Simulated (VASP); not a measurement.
# AlCo (P4mm) in VASP: further runs

AlCo is run at these levels: PBE; tasks: single point.

Program: VASP 6.6.1. These are calculated values, not measurements. Logs are shortened: lines on timing, memory, paths and dates and some standing lists are left out, and cuts for length are marked.

**1. The cell of the first run**

Symmetry: P4mm, No. 99, tetragonal system. Conventional cell: a = 2.852 Å, b = 2.852 Å, c = 2.852 Å, α = 90.00°, β = 90.00°, γ = 90.00°. Within 3.1 Å of Al (site symmetry 4mm) lie 8 Co at 2.31 to 2.65 Å and 6 Al at 2.85 Å. Within 3.1 Å of Co (site symmetry 4mm) lie 8 Al at 2.31 to 2.65 Å and 6 Co at 2.85 Å.

**2. Single point, PBE (atoms displaced along a vibrational mode)**

INCAR

```
PREC = Accurate
ENCUT = 520
EDIFF = 1E-6
ISMEAR = 0
SIGMA = 0.15
LREAL = False
LASPH = True
NELM = 80
ALGO = Fast
ISIF = 2
LWAVE = False
LCHARG = True
GGA = PE
LELF = True
LVHAR = True
NBANDS = 20
```

KPOINTS

```
Automatic mesh
0
Gamma
  22 16 16
```

POSCAR

```
AlCo
1.0
   -2.8519023960      0.0000000000      0.0000000000
    0.0000000000      2.8519023960      2.8519023960
    0.0000000000      2.8519023960     -2.8519023960
Al Co
2 2
Direct
    0.0000000000     -0.0350643136      0.0350643136
    0.0000000000      0.4649356864      0.5350643136
    0.5000000000      0.5160535865     -0.0160535865
    0.5000000000      0.0160535865      0.4839464135
```

Potentials or basis: VASP PAW PBE potentials, release 64 (Al, Co).

The run is started by

```
$ cat potpaw_PBE.64/Al/POTCAR potpaw_PBE.64/Co/POTCAR > POTCAR
$ mpirun -np 1 vasp_std > vasp.out
```

OUTCAR:

```text
PREC = Accurate
   ENCUT = 520
   EDIFF = 1E-6
   ISMEAR = 0
   LREAL = False
   LASPH = True
   NELM = 80
   ISIF = 2
   GGA = PE

 ion  position               nearest neighbor table
   1  0.000  0.965  0.035-   3 2.31   4 2.31   3 2.31   4 2.31   3 2.65   3 2.65   4 2.65   4 2.65
                             2 2.85   2 2.85   2 2.85   2 2.85
   2  0.000  0.465  0.535-   3 2.31   4 2.31   3 2.31   4 2.31   4 2.65   4 2.65   3 2.65   3 2.65
                             1 2.85   1 2.85   1 2.85   1 2.85
   3  0.500  0.516  0.984-   1 2.31   2 2.31   1 2.31   2 2.31   2 2.65   2 2.65   1 2.65   1 2.65
                             4 2.85   4 2.85   4 2.85   4 2.85
   4  0.500  0.016  0.484-   1 2.31   2 2.31   1 2.31   2 2.31   1 2.65   1 2.65   2 2.65   2 2.65
                             3 2.85   3 2.85   3 2.85   3 2.85

  LATTYP: Found a simple tetragonal cell.
 ALAT       =     4.0331990470
 C/A-ratio  =     0.7071067812

  Lattice vectors:

 A1 = (   0.0000000000,   2.8519023960,   2.8519023960)
 A2 = (   0.0000000000,   2.8519023960,  -2.8519023960)
 A3 = (  -2.8519023960,   0.0000000000,   0.0000000000)

Analysis of symmetry for initial positions (statically):
=====================================================================
 Subroutine PRICEL returns following result:

  LATTYP: Found a simple cubic cell.
 ALAT       =     2.8519023960

  Lattice vectors:

 A1 = (  -2.8519023960,   0.0000000000,   0.0000000000)
 A2 = (   0.0000000000,   0.0000000000,   2.8519023960)
 A3 = (   0.0000000000,   2.8519023960,   0.0000000000)

   2 primitive cells build up your supercell.

 Routine SETGRP: Setting up the symmetry group for a
 simple tetragonal supercell.

 Subroutine GETGRP returns: Found  4 space group operations
 (whereof  4 operations were pure point group operations)
 out of a pool of 16 trial point group operations.

The static configuration has the point symmetry C_2v.

Analysis of symmetry for dynamics (positions and initial velocities):
=====================================================================
 Subroutine PRICEL returns following result:

  LATTYP: Found a simple cubic cell.
 ALAT       =     2.8519023960

  Lattice vectors:

 A1 = (  -2.8519023960,   0.0000000000,   0.0000000000)
 A2 = (   0.0000000000,   0.0000000000,   2.8519023960)
 A3 = (   0.0000000000,   2.8519023960,   0.0000000000)

   2 primitive cells build up your supercell.

 Routine SETGRP: Setting up the symmetry group for a
 simple tetragonal supercell.

 Subroutine GETGRP returns: Found  4 space group operations
 (whereof  4 operations were pure point group operations)
 out of a pool of 16 trial point group operations.

The dynamic configuration has the point symmetry C_2v.

 Subroutine INISYM returns: Found  4 space group operations
 (whereof  4 operations are pure point group operations),
 and found     2 'primitive' translations

----------------------------------------------------------------------------------------

                                     Primitive cell

  volume of cell :      23.1955

  direct lattice vectors                    reciprocal lattice vectors
    -2.851902396  0.000000000  0.000000000    -0.350643136  0.000000000  0.000000000
     0.000000000  0.000000000  2.851902396     0.000000000  0.000000000  0.350643136
     0.000000000  2.851902396  0.000000000     0.000000000  0.350643136  0.000000000

  length of vectors
     2.851902396  2.851902396  2.851902396     0.350643136  0.350643136  0.350643136

  position of ions in fractional coordinates (direct lattice)
     0.000000000  0.929871373  0.000000000
     0.500000000  0.532107173  0.500000000

  ion indices of the primitive-cell ions
   primitive index   ion index
                 1           1
                 2           3

----------------------------------------------------------------------------------------

 KPOINTS: Automatic mesh

Automatic generation of k-mesh.
 Grid dimensions read from file:
 generate k-points for:   22   16   16

 Generating k-lattice:

  Cartesian coordinates                     Fractional coordinates (reciprocal lattice)
    -0.015938324  0.000000000  0.000000000     0.045454545  0.000000000  0.000000000
     0.000000000  0.010957598  0.010957598     0.000000000  0.062500000  0.000000000
     0.000000000  0.010957598 -0.010957598     0.000000000  0.000000000  0.062500000

  Length of vectors
     0.015938324  0.015496384  0.015496384

  Shift w.r.t. Gamma in fractional coordinates (k-lattice)
     0.000000000  0.000000000  0.000000000

 Subroutine IBZKPT returns following result:
 ===========================================

 Found    876 irreducible k-points:

 Following reciprocal coordinates:
            Coordinates               Weight
  0.000000  0.000000  0.000000      1.000000
  0.045455  0.000000  0.000000      2.000000
  0.090909  0.000000  0.000000      2.000000
  0.136364  0.000000  0.000000      2.000000
  0.181818  0.000000  0.000000      2.000000
  0.227273  0.000000  0.000000      2.000000
[... 16 lines left out ...]
  0.454545  0.062500  0.000000      8.000000
  0.500000  0.062500  0.000000      4.000000
 [... further k-points ...]
   k-points           NKPTS =    876   k-points in BZ     NKDIM =    876   number of bands    NBANDS=     20
   number of dos      NEDOS =    301   number of ions     NIONS =      4
   total plane-waves  NPLWV =  21600
   dimension x,y,z NGX =    24 NGY =   30 NGZ =   30
   dimension x,y,z NGXF=    48 NGYF=   60 NGZF=   60
   ions per type =               2   2
   NGX,Y,Z   is equivalent  to a cutoff of  13.99, 12.37, 12.37 a.u.
   NGXF,Y,Z  is equivalent  to a cutoff of  27.98, 24.73, 24.73 a.u.
 SYSTEM =  unknown system
   PREC   = accura    normal or accurate (medium, high low for compatibility)
   ISTART =      0    job   : 0-new  1-cont  2-samecut
   ICHARG =      2    charge: 1-file 2-atom 10-const
   ISPIN  =      1    spin polarized calculation?
   LNONCOLLINEAR =      F non collinear calculations
   LSORBIT =      F    spin-orbit coupling
   LASPH  =      T    aspherical Exc in radial PAW
   ENCUT  =  520.0 eV  38.22 Ry    6.18 a.u.   5.30  7.50  7.50*2*pi/ulx,y,z
   NELM   =     80;   NELMIN=  2; NELMDL= -5     # of ELM steps
   EDIFF  = 0.1E-05   stopping-criterion for ELM
   LREAL  =      F    real-space projection
   EDIFFG = 0.1E-04   stopping-criterion for IOM
   NSW    =      0    number of steps for IOM
   IBRION =     -1    ionic relax: 0-MD 1-quasi-New 2-CG
   NFREE  =      0    steps in history (QN), initial steepest desc. (CG)
   ISIF   =      2    stress and relaxation
   ISYM   =      2    0-nonsym 1-usesym 2-fastsym
   POTIM  = 0.5000    time-step for ionic-motion
   TEBEG  =    0.0;   TEEND  =   0.0 temperature during run
   PSTRESS=    0.0 pullay stress
   NELECT =      24.0000    total number of electrons
   NUPDOWN=      -1.0000    fix difference up-down
   EMIN   =  10.00;   EMAX   =-10.00  energy-range for DOS
   EFERMI =   0.00;   METHOD = LEGACY
   ISMEAR =     0;   SIGMA  =   0.15  broadening in eV -4-tet -1-fermi 0-gaus
   EFERMI_NEDOS =   21; number of points for ismear=-14 and -15
   IALGO  =     68    algorithm
   IMIX   =      4    mixing-type and parameters
     AMIX     =   0.40;   BMIX     =  1.00
     AMIX_MAG =   1.60;   BMIX_MAG =  1.00
  volume/ion in A,a.u.               =      11.60        78.27
  Fermi-wavevector in a.u.,A,eV,Ry     =   1.314218  2.483511 23.499543  1.727168
  Thomas-Fermi vector in A             =   2.444486
   LORBIT       =      0    0 simple, 1 ext, 2 COOP (PROOUT), +10 PAW based schemes
   GGA     = PE    functional components
   LHFCALC =     F    Hartree Fock is set to
   AEXX    =    0.0000 exact exchange contribution
   IVDW    =     0    specifies the selected vdW correction
   LEPSILON=     F    determine dielectric tensor
   LRPA    =     F    only Hartree local field effects (RPA)
 non-spin polarized calculation
 RMM-DIIS sequential band-by-band and
 Gauss-broadening in eV      SIGMA  =   0.15
  energy-cutoff  :      520.00
  volume of cell :       46.39
 maximum number of plane-waves:      1270
 NGX is ok and might be reduce to    24
   NGX = 11   NGY = 15   NGZ = 15

 number of electron      23.9999994 magnetization

 Free energy of the ion-electron system (eV)
  ---------------------------------------------------
  ext. energy  EPLUGINS =         0.00000000
  ---------------------------------------------------
  free energy    TOTEN  =       -23.37002502 eV

  energy without entropy =      -23.35135308  energy(sigma->0) =      -23.36068905

 E-fermi :  10.5012     XC(G=0): -12.2324

 val. band max:       10.5005090194   @ k =   0.5000   0.3750   0.3125
 cond. band min:      10.5014648915   @ k =   0.1818   0.0625   0.0625
 fundamental gap:      0.0009558722
 Fermi energy:        10.5011605811

 k-point     1 :       0.0000    0.0000    0.0000
  band No.  band energies     occupation
      1      -0.4990      2.00000
      2       5.3311      2.00000
      3       7.1002      2.00000
      4       7.4553      2.00000
      5       7.5657      2.00000
      6       7.8617      2.00000
[... 12 lines left out ...]
     19      19.3901      0.00000
     20      19.4475      0.00000

 k-point     2 :       0.0455    0.0000    0.0000
  band No.  band energies     occupation
      1      -0.4597      2.00000
      2       5.3529      2.00000
      3       7.1267      2.00000
      4       7.4555      2.00000
      5       7.5738      2.00000
      6       7.7855      2.00000
[... 12 lines left out ...]
     19      19.4313      0.00000
     20      19.7641      0.00000
[... 465 lines left out ...]
      3       6.5030      2.00000
      4       6.6240      2.00000
      5       6.6766      2.00000
      6       8.0973      2.00000
[... 12 lines left out ...]
     19      16.8408      0.00000
     20      18.8959      0.00000

 k-point    24 :       0.5000    0.0625    0.0000
  band No.  band energies     occupation
      1       3.7809      2.00000
      2       3.9972      2.00000
      3       6.5109      2.00000
      4       6.6412      2.00000
      5       6.6563      2.00000
      6       8.1103      2.00000
[... 12 lines left out ...]
     19      16.6536      0.00000
     20      18.9263      0.00000

 [... further k-points ...]

------------------------ aborting loop because EDIFF is reached ----------------------------------------

  FORCE on cell =-STRESS in cart. coord.  units (eV):
  Direction    XX          YY          ZZ          XY          YZ          ZX
  --------------------------------------------------------------------------------------
  -------------------------------------------------------------------------------------
  Total        2.2494301      2.2494785      0.7858863      0.0000000      0.0000000      0.0000000
  in kB       77.6871381     77.6888093     27.1416555      0.0000000      0.0000000      0.0000000
  external PRESSURE =      60.8392010 kB  Pullay stress =       0.0000000 kB

 VOLUME and BASIS-vectors are now :
 -----------------------------------------------------------------------------
  energy-cutoff  :      520.00
  volume of cell :       46.39
      direct lattice vectors                 reciprocal lattice vectors
    -2.851902396  0.000000000  0.000000000    -0.350643136  0.000000000  0.000000000
     0.000000000  2.851902396  2.851902396     0.000000000  0.175321568  0.175321568
     0.000000000  2.851902396 -2.851902396     0.000000000  0.175321568 -0.175321568

 POSITION                                       TOTAL-FORCE (eV/Angst)
 -----------------------------------------------------------------------------------
      0.00000      2.85190      2.65190        -0.000000      0.000000      2.105126
      0.00000      2.85190     -0.20000        -0.000000      0.000000      2.105126
     -1.42595      4.27785     -1.33438         0.000000      0.000000     -2.105126
     -1.42595      1.42595     -1.33438         0.000000      0.000000     -2.105126
 -----------------------------------------------------------------------------------
    total drift:                               -0.000000     -0.000001      0.001370

  FREE ENERGIE OF THE ION-ELECTRON SYSTEM (eV)
  ---------------------------------------------------
  free  energy   TOTEN  =       -23.3700250159 eV

  energy  without entropy=      -23.3513530847  energy(sigma->0) =      -23.36068905
```

It took 15 min on 1 thread of Oxide Virtual Turin-like, shared host; peak memory 0.72 GiB.

What came out:

```yaml
Free_energy: -23.3700 eV
Pressure: 6.1 GPa
Largest_force: 2.105 eV/Å
Band_gap_on_the_k_mesh: zero (bands 12 and 13 overlap by 0.99 eV)
```

Forces on the atoms (eV/Å):
```
Al   0.000  0.000  2.105
Al   0.000  0.000  2.105
Co   0.000  0.000 -2.105
Co   0.000  0.000 -2.105
```

Levels at points of the mesh, in eV from the Fermi level:
```
           k point  band 9  band 10  band 11  band 12  band 13  band 14  band 15  band 16
(0.00, 0.00, 0.00)   -1.48    -0.93    -0.83    -0.83    -0.23     2.47     3.38     6.03
(0.50, 0.00, 0.00)   -0.73    -0.23    -0.18     0.14     2.22     2.22     2.59     3.58
(0.00, 0.50, 0.00)   -1.36    -1.36    -1.18    -1.18     1.73     1.73     3.49     3.49
(0.50, 0.50, 0.00)   -1.48    -1.48    -0.68    -0.68     0.22     0.22     5.68     5.68
(0.00, 0.50, 0.50)   -1.67    -1.67    -0.82    -0.73     0.14     0.25     8.58     8.67
(0.50, 0.50, 0.50)   -1.61    -1.48    -1.30    -1.30    -0.27    -0.23     2.36     2.47
```

Caveat: the cell differs from its parent crystal (atoms displaced along a vibrational mode); the stress differs along the axes, from 3 to 8 GPa; the run has no spin polarisation; forces of over 1 eV/Å act on the atoms, so gaps and moduli don't describe the material at rest. Spin polarisation is off, so any magnetic state and its effect on volume and gap are missing.

**3. Single point, PBE (atoms displaced along a vibrational mode)**

INCAR

```
SYSTEM = AlCo
ALGO     = Fast           ! electronic algorithm
EDIFF    = 1E-7           ! SCF threshold, eV
ENCUT    = 520            ! plane-wave cutoff, eV
GGA      = PE             ! functional
ISIF     = 2              ! what is computed and relaxed
ISMEAR   = 0              ! smearing method
LASPH    = .TRUE.         ! aspherical terms in the spheres
LCHARG   = .FALSE.        ! write CHGCAR
LREAL    = .FALSE.        ! projectors in reciprocal space
LWAVE    = .FALSE.        ! write WAVECAR
NBANDS   = 20             ! bands
NELM     = 100            ! most SCF steps
PREC     = Accurate       ! precision mode
SIGMA    = 0.15           ! smearing width, eV
```

KPOINTS

```
k-points
0
G
  22 16 16
  0 0 0
```

POSCAR

```
AlCo
1.0
   -2.8519023960      0.0000000000      0.0000000000
    0.0000000000      2.8519023960      2.8519023960
    0.0000000000      2.8519023960     -2.8519023960
Al Co
2 2
Direct
    0.0000000000      0.0262982352     -0.0262982352
    0.0000000000      0.5262982352      0.4737017648
    0.5000000000      0.4879598101      0.0120401899
    0.5000000000     -0.0120401899      0.5120401899
```

Potentials or basis: VASP PAW PBE potentials, release 64 (Al, Co).

The run is started by

```
$ cat potpaw_PBE.64/Al/POTCAR potpaw_PBE.64/Co/POTCAR > POTCAR
$ mpirun -np 1 vasp_std > vasp.out
```

Run time: 21 min. Hardware: 1 thread of Oxide Virtual Turin-like, shared host; peak memory 0.72 GiB.

Results (log left out):

```yaml
Free_energy: -23.6391 eV
Pressure: 3.3 GPa
Largest_force: 1.585 eV/Å
Band_gap_on_the_k_mesh: zero (bands 12 and 13 overlap by 0.98 eV)
```

Forces in eV/Å, atoms in the order of the input:
```
Al   0.000  0.000 -1.585
Al   0.000  0.000 -1.585
Co   0.000  0.000  1.585
Co   0.000  0.000  1.585
```

Stress tensor (GPa, compression positive):
```
4.20 0.00 0.00
0.00 4.20 0.00
0.00 0.00 1.41
```

Levels at points of the mesh, in eV from the Fermi level:
```
           k point  band 10  band 11  band 12  band 13  band 14  band 15
(0.00, 0.00, 0.00)    -0.89    -0.83    -0.83    -0.23     2.45     3.41
(0.50, 0.00, 0.00)    -0.21    -0.19     0.16     2.30     2.30     2.51
(0.00, 0.50, 0.00)    -1.32    -1.18    -1.18     1.71     1.71     3.46
(0.50, 0.50, 0.00)    -1.50    -0.67    -0.67     0.24     0.24     5.78
(0.00, 0.50, 0.50)    -1.68    -0.78    -0.73     0.16     0.22     8.50
(0.50, 0.50, 0.50)    -1.49    -1.37    -1.37    -0.25    -0.23     2.39
```

Caveat: the cell differs from its parent crystal (atoms displaced along a vibrational mode); the cell stands under pressure; the run has no spin polarisation; forces of over 1 eV/Å act on the atoms, so gaps and moduli don't describe the material at rest. Spin polarisation is off, so any magnetic state and its effect on volume and gap are missing.
